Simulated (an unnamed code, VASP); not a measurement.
Ni: VASP beside the unnamed code

```
Ni
1.0
     0.00000    2.48022    2.48022
     2.48022    0.00000    2.48022
     2.48022    2.48022    0.00000
Ni
2
Direct
  0.12500 0.12500 0.12500
  0.87500 0.87500 0.87500
```

Alike in both runs: task single point; functional PBE; k mesh 17 × 17 × 17; occupations fermi-dirac, width 0.05 eV; collinear spin.

|  | VASP | unnamed code |
| --- | --- | --- |
| version | VASP 6.6.1 | unnamed code |
| potentials or method | VASP PAW PBE potentials, release 64 (Ni) | plane waves (420 eV) with PAW, scalar-relativistic |
| plane-wave cutoff (eV) | 520 | 420 |
| valence electrons in the cell | 20 | 36 |

The unnamed code gave:

```
pressure (GPa)                                                : 9.3
net moment per atom (μB)                                      : 0.80
size of the moment on the site where the two differ most (μB) : 0.83
```

Q: What did VASP give for the same quantities?

A: Pressure (GPa): 9.0; net moment per atom (μB): 0.79; size of the moment on the site where the two differ most (μB): 0.79.

Site moments also hang on the region over which each program counts them. The functional is the same, so the differences come from potentials, cutoffs and numerics. VASP's potentials hold 20 valence electrons a cell and the unnamed code's 36, so a difference there can come from the potentials and not from the codes.
